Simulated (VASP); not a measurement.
# HfO2 in VASP: notebook

HfO2 is run at these levels: PBE+D3(BJ); tasks: single point.

Everything below comes from runs of VASP 6.6.1. Logs are shortened: lines on timing, memory, paths and dates and some standing lists are left out, and cuts for length are marked.

### Step 1. The cell of the first run

The cell holds a slab with vacuum, 6 atoms: a = 3.109 Å, b = 3.109 Å, c = 22.164 Å, α = 90.00°, β = 90.00°, γ = 120.00°.

### Step 2. Single point, PBE+D3(BJ) (layers slid over each other)

INCAR

```
SYSTEM = HfO2
PREC = Accurate
ENCUT = 520
EDIFF = 1E-6
ISMEAR = 0
SIGMA = 0.05
LREAL = .FALSE.
LASPH = .TRUE.
NELM = 120
ALGO = Normal
ISIF = 2
LWAVE = .FALSE.
LCHARG = .TRUE.
LDIPOL = .TRUE.
IDIPOL = 3
DIPOL = 0.5 0.5 0.385
GGA = PE
IVDW = 12
LELF = .TRUE.
LVHAR = .TRUE.
LVACPOTAV = .TRUE.
NBANDS = 31
GGA_COMPAT = .FALSE.
NELMDL = -8
```

KPOINTS

```
Automatic mesh
0
G
  9 9 1
  0 0 0
```

POSCAR

```
HfO2
1.0
    3.1091090363      0.0000000000      0.0000000000
   -1.5545545182      2.6925674086      0.0000000000
    0.0000000000      0.0000000000     22.1636677760
Hf O
2 4
Direct
    0.0000000000      0.0000000000      0.2556398608
    0.6666666667     -0.6666666667      0.5142538206
    0.3333333333      0.6666666667      0.3082447344
    0.3333333333      0.6666666667      0.2030349871
    1.0000000000      0.0000000000      0.5668586943
    1.0000000000      0.0000000000      0.4616489469
```

Potentials or basis: VASP PAW PBE potentials, release 64 (Hf_pv, O).

The run is started by

```bash
$ cat potpaw_PBE.64/Hf_pv/POTCAR potpaw_PBE.64/O/POTCAR > POTCAR
$ mpirun -np 1 vasp_std > vasp.out
```

OUTCAR:

```text
SYSTEM = HfO2
   PREC = Accurate
   ENCUT = 520
   EDIFF = 1E-6
   ISMEAR = 0
   LREAL = .FALSE.
   LASPH = .TRUE.
   NELM = 120
   ISIF = 2
   GGA = PE
   IVDW = 12
   NELMDL = -8
 IVDW          = 12

 ion  position               nearest neighbor table
   1  0.000  0.000  0.256-   3 2.14   3 2.14   3 2.14   4 2.14   4 2.14   4 2.14
   2  0.667  0.333  0.514-   6 2.14   5 2.14   6 2.14   5 2.14   6 2.14   5 2.14
   3  0.333  0.667  0.308-   1 2.14   1 2.14   1 2.14
   4  0.333  0.667  0.203-   1 2.14   1 2.14   1 2.14
   5  0.000  0.000  0.567-   2 2.14   2 2.14   2 2.14
   6  0.000  0.000  0.462-   2 2.14   2 2.14   2 2.14

  LATTYP: Found a hexagonal cell.
 ALAT       =     3.1091090363
 C/A-ratio  =     7.1286235115

  Lattice vectors:

 A1 = (   3.1091090363,   0.0000000000,   0.0000000000)
 A2 = (  -1.5545545182,   2.6925674086,   0.0000000000)
 A3 = (   0.0000000000,   0.0000000000,  22.1636677760)

Analysis of symmetry for initial positions (statically):
=====================================================================
 Subroutine PRICEL returns:
 Original cell was already a primitive cell.

 Routine SETGRP: Setting up the symmetry group for a
 hexagonal supercell.

 Subroutine GETGRP returns: Found  6 space group operations
 (whereof  6 operations were pure point group operations)
 out of a pool of 24 trial point group operations.

The static configuration has the point symmetry C_3v.

Analysis of symmetry for dynamics (positions and initial velocities):
=====================================================================
 Subroutine PRICEL returns:
 Original cell was already a primitive cell.

 Routine SETGRP: Setting up the symmetry group for a
 hexagonal supercell.

 Subroutine GETGRP returns: Found  6 space group operations
 (whereof  6 operations were pure point group operations)
 out of a pool of 24 trial point group operations.

The dynamic configuration has the point symmetry C_3v.

 Subroutine INISYM returns: Found  6 space group operations
 (whereof  6 operations are pure point group operations),
 and found     1 'primitive' translations

----------------------------------------------------------------------------------------

                                     Primitive cell

  volume of cell :     185.5428

  direct lattice vectors                    reciprocal lattice vectors
     3.109109036  0.000000000  0.000000000     0.321635552  0.185696372  0.000000000
    -1.554554518  2.692567409  0.000000000     0.000000000  0.371392745  0.000000000
     0.000000000  0.000000000 22.163667776     0.000000000  0.000000000  0.045118886

  length of vectors
     3.109109036  3.109109036 22.163667776     0.371392745  0.371392745  0.045118886

  position of ions in fractional coordinates (direct lattice)
     0.000000000  0.000000000  0.255639861
     0.666666667  0.333333333  0.514253821
     0.333333333  0.666666667  0.308244734
     0.333333333  0.666666667  0.203034987
     0.000000000  0.000000000  0.566858694
     0.000000000  0.000000000  0.461648947

  ion indices of the primitive-cell ions
   primitive index   ion index
                 1           1
                 2           2
                 3           3
                 4           4
                 5           5
                 6           6

----------------------------------------------------------------------------------------

 KPOINTS: Automatic mesh

Automatic generation of k-mesh.
 Grid dimensions read from file:
 generate k-points for:    9    9    1

 Generating k-lattice:

  Cartesian coordinates                     Fractional coordinates (reciprocal lattice)
     0.035737284  0.020632930  0.000000000     0.111111111 -0.000000000  0.000000000
     0.000000000  0.041265861  0.000000000     0.000000000  0.111111111  0.000000000
     0.000000000  0.000000000  0.045118886     0.000000000  0.000000000  1.000000000

  Length of vectors
     0.041265861  0.041265861  0.045118886

  Shift w.r.t. Gamma in fractional coordinates (k-lattice)
     0.000000000  0.000000000  0.000000000

 Subroutine IBZKPT returns following result:
 ===========================================

 Found     12 irreducible k-points:

 Following reciprocal coordinates:
            Coordinates               Weight
  0.000000  0.000000  0.000000      1.000000
  0.111111 -0.000000  0.000000      6.000000
  0.222222 -0.000000  0.000000      6.000000
  0.333333 -0.000000  0.000000      6.000000
  0.444444 -0.000000  0.000000      6.000000
  0.111111  0.111111  0.000000      6.000000
  0.222222  0.111111  0.000000     12.000000
  0.333333  0.111111  0.000000     12.000000
  0.444444  0.111111  0.000000      6.000000
  0.222222  0.222222  0.000000      6.000000
  0.333333  0.222222  0.000000     12.000000
  0.333333  0.333333  0.000000      2.000000
   k-points           NKPTS =     12   k-points in BZ     NKDIM =     12   number of bands    NBANDS=     31
   number of dos      NEDOS =    301   number of ions     NIONS =      6
   total plane-waves  NPLWV =  96768
   dimension x,y,z NGX =    24 NGY =   24 NGZ =  168
   dimension x,y,z NGXF=    48 NGYF=   48 NGZF=  336
   ions per type =               2   4
   NGX,Y,Z   is equivalent  to a cutoff of  12.83, 12.83, 12.60 a.u.
   NGXF,Y,Z  is equivalent  to a cutoff of  25.67, 25.67, 25.20 a.u.
 SYSTEM =  HfO2
   PREC   = accura    normal or accurate (medium, high low for compatibility)
   ISTART =      0    job   : 0-new  1-cont  2-samecut
   ICHARG =      2    charge: 1-file 2-atom 10-const
   ISPIN  =      1    spin polarized calculation?
   LNONCOLLINEAR =      F non collinear calculations
   LSORBIT =      F    spin-orbit coupling
   LASPH  =      T    aspherical Exc in radial PAW
   ENCUT  =  520.0 eV  38.22 Ry    6.18 a.u.   5.78  5.78 41.21*2*pi/ulx,y,z
   NELM   =    120;   NELMIN=  2; NELMDL= -8     # of ELM steps
   EDIFF  = 0.1E-05   stopping-criterion for ELM
   LREAL  =      F    real-space projection
   EDIFFG = 0.1E-04   stopping-criterion for IOM
   NSW    =      0    number of steps for IOM
   IBRION =     -1    ionic relax: 0-MD 1-quasi-New 2-CG
   NFREE  =      0    steps in history (QN), initial steepest desc. (CG)
   ISIF   =      2    stress and relaxation
   ISYM   =      2    0-nonsym 1-usesym 2-fastsym
   POTIM  = 0.5000    time-step for ionic-motion
   TEBEG  =    0.0;   TEEND  =   0.0 temperature during run
   PSTRESS=    0.0 pullay stress
   NELECT =      44.0000    total number of electrons
   NUPDOWN=      -1.0000    fix difference up-down
   EMIN   =  10.00;   EMAX   =-10.00  energy-range for DOS
   EFERMI =   0.00;   METHOD = LEGACY
   ISMEAR =     0;   SIGMA  =   0.05  broadening in eV -4-tet -1-fermi 0-gaus
   EFERMI_NEDOS =   21; number of points for ismear=-14 and -15
   IALGO  =     38    algorithm
   IMIX   =      4    mixing-type and parameters
     AMIX     =   0.40;   BMIX     =  1.00
     AMIX_MAG =   1.60;   BMIX_MAG =  1.00
  volume/ion in A,a.u.               =      30.92       208.68
  Fermi-wavevector in a.u.,A,eV,Ry     =   1.013315  1.914887 13.970552  1.026807
  Thomas-Fermi vector in A             =   2.146476
   LORBIT       =      0    0 simple, 1 ext, 2 COOP (PROOUT), +10 PAW based schemes
   GGA     = PE    functional components
   LHFCALC =     F    Hartree Fock is set to
   AEXX    =    0.0000 exact exchange contribution
   IVDW    =    12    specifies the selected vdW correction
   LEPSILON=     F    determine dielectric tensor
   LRPA    =     F    only Hartree local field effects (RPA)
 non-spin polarized calculation
 Gauss-broadening in eV      SIGMA  =   0.05
  energy-cutoff  :      520.00
  volume of cell :      185.54
 maximum number of plane-waves:      5020
 NGX is ok and might be reduce to    24
   NGX = 11   NGY = 11   NGZ = 83

 number of electron      43.9999989 magnetization

 dipolmoment           0.000000      0.000000     -0.000496 electrons x Angstroem

 Free energy of the ion-electron system (eV)
  ---------------------------------------------------
  ext. energy  EPLUGINS =         0.00000000
  ---------------------------------------------------
  free energy    TOTEN  =       -56.28946611 eV

  energy without entropy =      -56.28946611  energy(sigma->0) =      -56.28946611

 E-fermi :  -3.5934     XC(G=0):  -5.0651

 val. band max:       -3.8177605425   @ k =   0.1111   0.1111   0.0000
 cond. band min:      -1.8106374013   @ k =   0.2222   0.2222   0.0000
 fundamental gap:      2.0071231413
 Fermi energy:        -3.5933717040

 k-point     1 :       0.0000    0.0000    0.0000
  band No.  band energies     occupation
      1     -33.7844      2.00000
      2     -33.7733      2.00000
      3     -33.4104      2.00000
      4     -33.4104      2.00000
      5     -33.3995      2.00000
      6     -33.3995      2.00000
[... 23 lines left out ...]
     30       2.2300      0.00000
     31       2.9002      0.00000

 k-point     2 :       0.1111   -0.0000    0.0000
  band No.  band energies     occupation
      1     -33.7567      2.00000
      2     -33.7455      2.00000
      3     -33.5359      2.00000
      4     -33.5250      2.00000
      5     -33.4339      2.00000
      6     -33.4230      2.00000
[... 23 lines left out ...]
     30       2.5331      0.00000
     31       2.6567      0.00000

 k-point     3 :       0.2222   -0.0000    0.0000
  band No.  band energies     occupation
      1     -33.8390      2.00000
      2     -33.8281      2.00000
      3     -33.6854      2.00000
      4     -33.6743      2.00000
      5     -33.4930      2.00000
      6     -33.4820      2.00000
[... 295 lines left out ...]
     30       4.4483      0.00000
     31       5.0280      0.00000

 k-point    12 :       0.3333    0.3333    0.0000
  band No.  band energies     occupation
      1     -34.2023      2.00000
      2     -34.1914      2.00000
      3     -33.9617      2.00000
      4     -33.9507      2.00000
      5     -33.5091      2.00000
      6     -33.4980      2.00000
[... 23 lines left out ...]
     30       4.8922      0.00000
     31       5.0574      0.00000

------------------------ aborting loop because EDIFF is reached ----------------------------------------

 Edisp (eV)   -0.80928

 E8    (eV) :    -0.3583

  FORCE on cell =-STRESS in cart. coord.  units (eV):
  Direction    XX          YY          ZZ          XY          YZ          ZX
  --------------------------------------------------------------------------------------
  -------------------------------------------------------------------------------------
  Total      -1.12157    -1.12157    -1.27065     0.00000    -0.00000     0.00000
  in kB      -9.68486    -9.68486   -10.97220     0.00000    -0.00000     0.00000
  external pressure =      -10.11 kB  Pullay stress =        0.00 kB

 VOLUME and BASIS-vectors are now :
 -----------------------------------------------------------------------------
  energy-cutoff  :      520.00
  volume of cell :      185.54
      direct lattice vectors                 reciprocal lattice vectors
     3.109109036  0.000000000  0.000000000     0.321635552  0.185696372  0.000000000
    -1.554554518  2.692567409  0.000000000     0.000000000  0.371392745  0.000000000
     0.000000000  0.000000000 22.163667776     0.000000000  0.000000000  0.045118886

 POSITION                                       TOTAL-FORCE (eV/Angst)
 -----------------------------------------------------------------------------------
      0.00000      0.00000      5.66592        -0.000000      0.000000      0.057853
      1.55455      0.89752     11.39775        -0.000000      0.000000     -0.055694
     -0.00000      1.79504      6.83183         0.000000     -0.000000     -0.135262
     -0.00000      1.79504      4.50000         0.000000      0.000000      0.160568
      0.00000      0.00000     12.56367        -0.000000      0.000000     -0.160116
      0.00000      0.00000     10.23183        -0.000000     -0.000000      0.132651
 -----------------------------------------------------------------------------------
    total drift:                                0.000000     -0.000000      0.001274

  FREE ENERGIE OF THE ION-ELECTRON SYSTEM (eV)
  ---------------------------------------------------
  free  energy   TOTEN  =       -57.0987442929 eV

  energy  without entropy=      -57.0987442929  energy(sigma->0) =      -57.09874429

 vacuum level on the upper side and lower side of the slab         4.320         4.331
```

Run time: 4.1 min. Hardware: 1 thread of Intel Xeon 8481C, shared host; peak memory 0.32 GiB.

What came out:

- Free energy: -57.0987 eV
- Largest force: 0.161 eV/Å
- Band gap on the k mesh: 2.01 eV (least direct gap 2.09 eV)
- Dispersion energy per atom: -0.135 eV

Forces on the atoms (eV/Å):
```
Hf   0.000  0.000  0.058
Hf   0.000  0.000 -0.056
O    0.000  0.000 -0.135
O    0.000  0.000  0.161
O    0.000  0.000 -0.160
O    0.000  0.000  0.133
```

Caveat: the cell differs from its parent crystal (layers slid over each other); spin-orbit coupling is left out, which moves the levels of the heavy elements.

### Step 3. Single point, PBE+D3(BJ) (layers slid over each other)

INCAR

```
PREC = Accurate
ENCUT = 520
EDIFF = 1E-6
ISMEAR = 0
SIGMA = 0.05
LREAL = False
LASPH = True
NELM = 120
ALGO = Normal
ISIF = 2
LWAVE = False
LCHARG = False
LDIPOL = True
IDIPOL = 3
DIPOL = 0.5 0.5 0.364
GGA = PE
IVDW = 12
NBANDS = 31
GGA_COMPAT = False
NELMDL = -8
```

KPOINTS

```
regular mesh
0
Gamma
  9 9 1
```

POSCAR

```
HfO2
1.0
    3.1091090363      0.0000000000      0.0000000000
   -1.5545545182      2.6925674086      0.0000000000
    0.0000000000      0.0000000000     22.1636677760
Hf O
2 4
Direct
    0.0000000000      0.0000000000      0.2556398608
    0.6666666667     -0.6666666667      0.4722932566
    0.3333333333      0.6666666667      0.3082447344
    0.3333333333      0.6666666667      0.2030349871
    1.0000000000      0.0000000000      0.5248981303
    1.0000000000      0.0000000000      0.4196883829
```

Potentials or basis: VASP PAW PBE potentials, release 64 (Hf_pv, O).

The run is started by

```bash
$ cat potpaw_PBE.64/Hf_pv/POTCAR potpaw_PBE.64/O/POTCAR > POTCAR
$ mpirun -np 1 vasp_std > vasp.out
```

It took 92 s on 1 thread of Intel Xeon 8481C, shared host; peak memory 0.32 GiB.

It converged, with:

| Quantity | Value |
| --- | --- |
| Free energy | -57.1574 eV |
| Largest force | 0.271 eV/Å |
| Band gap on the k mesh | 1.76 eV (least direct gap 1.97 eV) |
| Dispersion energy per atom | -0.151 eV |

Forces on the atoms (eV/Å):
```
Hf   0.000  0.000  0.065
Hf   0.000  0.000 -0.047
O    0.000  0.000 -0.271
O    0.000  0.000  0.179
O    0.000  0.000 -0.174
O    0.000  0.000  0.249
```

Levels at points of the mesh, in eV from the valence-band top:
| k point | band 19 | band 20 | band 21 | band 22 | band 23 | band 24 | band 25 | band 26 |
| --- | --- | --- | --- | --- | --- | --- | --- | --- |
| (0.00, 0.00, 0.00) | -1.94 | -1.94 | -0.85 | -0.03 | 3.16 | 3.57 | 5.03 | 5.19 |

Caveat: the cell differs from its parent crystal (layers slid over each other); spin-orbit coupling is left out, which moves the levels of the heavy elements.

(Continued in part 2 of 2.)
